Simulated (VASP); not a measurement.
# TaBiO (P3m1) in VASP: notebook

Runs on TaBiO. Level: PBE. Tasks: single point.

Everything below comes from runs of VASP 6.6.1. Logs are shortened: lines on timing, memory, paths and dates and some standing lists are left out, and cuts for length are marked.

## (1) The cell of the first run

Symmetry: P3m1, No. 156, trigonal system. Conventional cell: a = 3.198 Å, b = 3.198 Å, c = 6.763 Å, α = 90.00°, β = 90.00°, γ = 120.00°. Within 2.8 Å of Ta (site symmetry 3m) lie 3 O at 2.12 Å. Bi (site symmetry 3m) has 3 Ta at 3.06 Å and 6 Bi at 3.20 Å and 6 O at 3.77 to 3.94 Å within 4.0 Å. O (site symmetry 3m) has 3 Ta at 2.12 Å within 2.8 Å.

## (2) Single point, PBE

Contents of INCAR:

```
SYSTEM = TaBiO
PREC = Accurate
ENCUT = 600
EDIFF = 1E-6
ISMEAR = 0
SIGMA = 0.15
LREAL = .FALSE.
LASPH = .TRUE.
NELM = 120
ALGO = Normal
ISIF = 2
LWAVE = .FALSE.
LCHARG = .FALSE.
GGA = PE
NBANDS = 23
GGA_COMPAT = .FALSE.
```

Contents of KPOINTS:

```
Automatic mesh
0
G
  5 5 3
  0 0 0
```

Contents of POSCAR:

```
TaBiO
1.0
    3.1984378036      0.0000000000      0.0000000000
   -1.5992189018      2.7699283904      0.0000000000
    0.0000000000      0.0000000000      6.7632325739
Ta Bi O
1 1 1
Direct
    0.0000000000      0.0000000000     -0.0127286471
    0.3333333333      0.6666666667      0.3484511000
    0.6666666667      0.3333333333      0.8342775471
```

Potentials or basis: VASP PAW PBE potentials, release 64 (Ta_pv, Bi_d, O).

The run is started by

```
$ cat potpaw_PBE.64/Ta_pv/POTCAR potpaw_PBE.64/Bi_d/POTCAR potpaw_PBE.64/O/POTCAR > POTCAR
$ mpirun -np 1 vasp_std > vasp.out
```

OUTCAR:

```text
SYSTEM = TaBiO
   PREC = Accurate
   ENCUT = 600
   EDIFF = 1E-6
   ISMEAR = 0
   LREAL = .FALSE.
   LASPH = .TRUE.
   NELM = 120
   ISIF = 2
   GGA = PE

 ion  position               nearest neighbor table
   1  0.000  0.000  0.987-   3 2.12   3 2.12   3 2.12   2 3.06   2 3.06   2 3.06
   2  0.333  0.667  0.348-   1 3.06   1 3.06   1 3.06
   3  0.667  0.333  0.834-   1 2.12   1 2.12   1 2.12

  LATTYP: Found a hexagonal cell.
 ALAT       =     3.1984378036
 C/A-ratio  =     2.1145424702

  Lattice vectors:

 A1 = (   3.1984378036,   0.0000000000,   0.0000000000)
 A2 = (  -1.5992189018,   2.7699283904,   0.0000000000)
 A3 = (   0.0000000000,   0.0000000000,   6.7632325739)

Analysis of symmetry for initial positions (statically):
=====================================================================
 Subroutine PRICEL returns:
 Original cell was already a primitive cell.

 Routine SETGRP: Setting up the symmetry group for a
 hexagonal supercell.

 Subroutine GETGRP returns: Found  6 space group operations
 (whereof  6 operations were pure point group operations)
 out of a pool of 24 trial point group operations.

The static configuration has the point symmetry C_3v.

Analysis of symmetry for dynamics (positions and initial velocities):
=====================================================================
 Subroutine PRICEL returns:
 Original cell was already a primitive cell.

 Routine SETGRP: Setting up the symmetry group for a
 hexagonal supercell.

 Subroutine GETGRP returns: Found  6 space group operations
 (whereof  6 operations were pure point group operations)
 out of a pool of 24 trial point group operations.

The dynamic configuration has the point symmetry C_3v.

 Subroutine INISYM returns: Found  6 space group operations
 (whereof  6 operations are pure point group operations),
 and found     1 'primitive' translations

----------------------------------------------------------------------------------------

                                     Primitive cell

  volume of cell :      59.9185

  direct lattice vectors                    reciprocal lattice vectors
     3.198437804  0.000000000  0.000000000     0.312652633  0.180510082  0.000000000
    -1.599218902  2.769928390  0.000000000     0.000000000  0.361020163  0.000000000
     0.000000000  0.000000000  6.763232574     0.000000000  0.000000000  0.147858290

  length of vectors
     3.198437804  3.198437804  6.763232574     0.361020163  0.361020163  0.147858290

  position of ions in fractional coordinates (direct lattice)
     0.000000000  0.000000000  0.987271353
     0.333333333  0.666666667  0.348451100
     0.666666667  0.333333333  0.834277547

  ion indices of the primitive-cell ions
   primitive index   ion index
                 1           1
                 2           2
                 3           3

----------------------------------------------------------------------------------------

 KPOINTS: Automatic mesh

Automatic generation of k-mesh.
 Grid dimensions read from file:
 generate k-points for:    5    5    3

 Generating k-lattice:

  Cartesian coordinates                     Fractional coordinates (reciprocal lattice)
     0.062530527  0.036102016  0.000000000     0.200000000  0.000000000  0.000000000
     0.000000000  0.072204033  0.000000000     0.000000000  0.200000000  0.000000000
     0.000000000  0.000000000  0.049286097     0.000000000  0.000000000  0.333333333

  Length of vectors
     0.072204033  0.072204033  0.049286097

  Shift w.r.t. Gamma in fractional coordinates (k-lattice)
     0.000000000  0.000000000  0.000000000

 Subroutine IBZKPT returns following result:
 ===========================================

 Found     12 irreducible k-points:

 Following reciprocal coordinates:
            Coordinates               Weight
  0.000000  0.000000  0.000000      1.000000
  0.200000  0.000000  0.000000      6.000000
  0.400000  0.000000  0.000000      6.000000
  0.200000  0.200000  0.000000      6.000000
  0.400000  0.200000  0.000000      6.000000
  0.000000  0.000000  0.333333      2.000000
  0.200000  0.000000  0.333333      6.000000
  0.000000  0.200000  0.333333      6.000000
  0.400000  0.000000  0.333333      6.000000
  0.000000  0.400000  0.333333      6.000000
  0.200000  0.200000  0.333333     12.000000
  0.400000  0.200000  0.333333     12.000000
   k-points           NKPTS =     12   k-points in BZ     NKDIM =     12   number of bands    NBANDS=     23
   number of dos      NEDOS =    301   number of ions     NIONS =      3
   total plane-waves  NPLWV =  42336
   dimension x,y,z NGX =    28 NGY =   28 NGZ =   54
   dimension x,y,z NGXF=    56 NGYF=   56 NGZF=  108
   ions per type =               1   1   1
   NGX,Y,Z   is equivalent  to a cutoff of  14.55, 14.55, 13.27 a.u.
   NGXF,Y,Z  is equivalent  to a cutoff of  29.11, 29.11, 26.55 a.u.
 SYSTEM =  TaBiO
   PREC   = accura    normal or accurate (medium, high low for compatibility)
   ISTART =      0    job   : 0-new  1-cont  2-samecut
   ICHARG =      2    charge: 1-file 2-atom 10-const
   ISPIN  =      1    spin polarized calculation?
   LNONCOLLINEAR =      F non collinear calculations
   LSORBIT =      F    spin-orbit coupling
   LASPH  =      T    aspherical Exc in radial PAW
   ENCUT  =  600.0 eV  44.10 Ry    6.64 a.u.   6.39  6.39 13.51*2*pi/ulx,y,z
   NELM   =    120;   NELMIN=  2; NELMDL= -5     # of ELM steps
   EDIFF  = 0.1E-05   stopping-criterion for ELM
   LREAL  =      F    real-space projection
   EDIFFG = 0.1E-04   stopping-criterion for IOM
   NSW    =      0    number of steps for IOM
   IBRION =     -1    ionic relax: 0-MD 1-quasi-New 2-CG
   NFREE  =      0    steps in history (QN), initial steepest desc. (CG)
   ISIF   =      2    stress and relaxation
   ISYM   =      2    0-nonsym 1-usesym 2-fastsym
   POTIM  = 0.5000    time-step for ionic-motion
   TEBEG  =    0.0;   TEEND  =   0.0 temperature during run
   PSTRESS=    0.0 pullay stress
   NELECT =      32.0000    total number of electrons
   NUPDOWN=      -1.0000    fix difference up-down
   EMIN   =  10.00;   EMAX   =-10.00  energy-range for DOS
   EFERMI =   0.00;   METHOD = LEGACY
   ISMEAR =     0;   SIGMA  =   0.15  broadening in eV -4-tet -1-fermi 0-gaus
   EFERMI_NEDOS =   21; number of points for ismear=-14 and -15
   IALGO  =     38    algorithm
   IMIX   =      4    mixing-type and parameters
     AMIX     =   0.40;   BMIX     =  1.00
     AMIX_MAG =   1.60;   BMIX_MAG =  1.00
  volume/ion in A,a.u.               =      19.97       134.78
  Fermi-wavevector in a.u.,A,eV,Ry     =   1.328224  2.509979 24.003102  1.764178
  Thomas-Fermi vector in A             =   2.457477
   LORBIT       =      0    0 simple, 1 ext, 2 COOP (PROOUT), +10 PAW based schemes
   GGA     = PE    functional components
   LHFCALC =     F    Hartree Fock is set to
   AEXX    =    0.0000 exact exchange contribution
   IVDW    =     0    specifies the selected vdW correction
   LEPSILON=     F    determine dielectric tensor
   LRPA    =     F    only Hartree local field effects (RPA)
 non-spin polarized calculation
 Gauss-broadening in eV      SIGMA  =   0.15
  energy-cutoff  :      600.00
  volume of cell :       59.92
 maximum number of plane-waves:      2015
 NGX is ok and might be reduce to    28
   NGX = 13   NGY = 13   NGZ = 27

 number of electron      31.9999999 magnetization

 Free energy of the ion-electron system (eV)
  ---------------------------------------------------
  ext. energy  EPLUGINS =         0.00000000
  ---------------------------------------------------
  free energy    TOTEN  =       -23.40886542 eV

  energy without entropy =      -23.39269291  energy(sigma->0) =      -23.40077917

 E-fermi :   6.7703     XC(G=0): -10.6644

 val. band max:        6.4768206155   @ k =   0.2000   0.2000   0.0000
 cond. band min:       6.8032419909   @ k =   0.4000   0.2000   0.3333
 fundamental gap:      0.3264213755
 Fermi energy:         6.7702634560

 k-point     1 :       0.0000    0.0000    0.0000
  band No.  band energies     occupation
      1     -29.0310      2.00000
      2     -28.7383      2.00000
      3     -28.7383      2.00000
      4     -16.4822      2.00000
      5     -16.4822      2.00000
      6     -16.4153      2.00000
[... 15 lines left out ...]
     22      13.7948      0.00000
     23      14.4502      0.00000

 k-point     2 :       0.2000    0.0000    0.0000
  band No.  band energies     occupation
      1     -29.0078      2.00000
      2     -28.8996      2.00000
      3     -28.7743      2.00000
      4     -16.5178      2.00000
      5     -16.3690      2.00000
      6     -16.3243      2.00000
[... 15 lines left out ...]
     22      12.3554      0.00000
     23      15.2558      0.00000

 k-point     3 :       0.4000    0.0000    0.0000
  band No.  band energies     occupation
      1     -29.1707      2.00000
      2     -28.9487      2.00000
      3     -28.8320      2.00000
      4     -16.5868      2.00000
      5     -16.3517      2.00000
      6     -16.2331      2.00000
[... 15 lines left out ...]
     22      11.5486      0.00000
     23      13.1827      0.00000

 k-point     4 :       0.2000    0.2000    0.0000
  band No.  band energies     occupation
      1     -29.0834      2.00000
      2     -28.9555      2.00000
      3     -28.8643      2.00000
      4     -16.4837      2.00000
      5     -16.3412      2.00000
      6     -16.3180      2.00000
[... 15 lines left out ...]
     22      11.5902      0.00000
     23      14.4808      0.00000

 k-point     5 :       0.4000    0.2000    0.0000
  band No.  band energies     occupation
      1     -29.1597      2.00000
      2     -28.9447      2.00000
      3     -28.9330      2.00000
      4     -16.4731      2.00000
      5     -16.3471      2.00000
      6     -16.2744      2.00000
[... 122 lines left out ...]
 k-point    10 :       0.0000    0.4000    0.3333
  band No.  band energies     occupation
      1     -29.1707      2.00000
      2     -28.9487      2.00000
      3     -28.8320      2.00000
      4     -16.5868      2.00000
      5     -16.3521      2.00000
      6     -16.2331      2.00000
[... 15 lines left out ...]
     22      11.4508      0.00000
     23      13.9230      0.00000

 k-point    11 :       0.2000    0.2000    0.3333
  band No.  band energies     occupation
      1     -29.0834      2.00000
      2     -28.9555      2.00000
      3     -28.8643      2.00000
      4     -16.4837      2.00000
      5     -16.3413      2.00000
      6     -16.3182      2.00000
[... 15 lines left out ...]
     22      11.7840      0.00000
     23      14.3499      0.00000

 k-point    12 :       0.4000    0.2000    0.3333
  band No.  band energies     occupation
      1     -29.1597      2.00000
      2     -28.9447      2.00000
      3     -28.9330      2.00000
      4     -16.4731      2.00000
      5     -16.3472      2.00000
      6     -16.2743      2.00000
[... 15 lines left out ...]
     22      12.0026      0.00000
     23      14.3294      0.00000

------------------------ aborting loop because EDIFF is reached ----------------------------------------

  FORCE on cell =-STRESS in cart. coord.  units (eV):
  Direction    XX          YY          ZZ          XY          YZ          ZX
  --------------------------------------------------------------------------------------
  -------------------------------------------------------------------------------------
  Total        0.1469651      0.1469651      0.2235060      0.0000000      0.0000000      0.0000000
  in kB        3.9297417      3.9297417      5.9763920      0.0000000      0.0000000      0.0000000
  external PRESSURE =       4.6119585 kB  Pullay stress =       0.0000000 kB

 VOLUME and BASIS-vectors are now :
 -----------------------------------------------------------------------------
  energy-cutoff  :      600.00
  volume of cell :       59.92
      direct lattice vectors                 reciprocal lattice vectors
     3.198437804  0.000000000  0.000000000     0.312652633  0.180510082  0.000000000
    -1.599218902  2.769928390  0.000000000     0.000000000  0.361020163  0.000000000
     0.000000000  0.000000000  6.763232574     0.000000000  0.000000000  0.147858290

 POSITION                                       TOTAL-FORCE (eV/Angst)
 -----------------------------------------------------------------------------------
      0.00000      0.00000      6.67715         0.000000     -0.000000      0.052350
     -0.00000      1.84662      2.35666        -0.000000      0.000000     -0.013038
      1.59922      0.92331      5.64241        -0.000000      0.000000     -0.039312
 -----------------------------------------------------------------------------------
    total drift:                               -0.000000      0.000000      0.000718

  FREE ENERGIE OF THE ION-ELECTRON SYSTEM (eV)
  ---------------------------------------------------
  free  energy   TOTEN  =       -23.4088654185 eV

  energy  without entropy=      -23.3926929135  energy(sigma->0) =      -23.40077917
```

It took 12 s on 1 thread of Intel Xeon 6975P-C (Granite Rapids), shared host; peak memory 0.21 GiB.

What came out:

```yaml
Free_energy: -23.4089 eV
Pressure: 0.5 GPa
Largest_force: 0.052 eV/Å
Band_gap_on_the_k_mesh: zero (bands 16 and 17 overlap by 0.94 eV)
```

Forces in eV/Å, atoms in the order of the input:
```
Ta   0.000  0.000  0.052
Bi   0.000  0.000 -0.013
O    0.000  0.000 -0.039
```

Stress tensor (GPa, compression positive):
```
0.39 0.00 0.00
0.00 0.39 0.00
0.00 0.00 0.60
```

Caveat: the k points lie up to 0.45 Å⁻¹ apart, too coarse for converged energies and pressures of a metal; spin-orbit coupling is left out, which moves the levels of the heavy elements.

(Continued in part 2 of 2.)
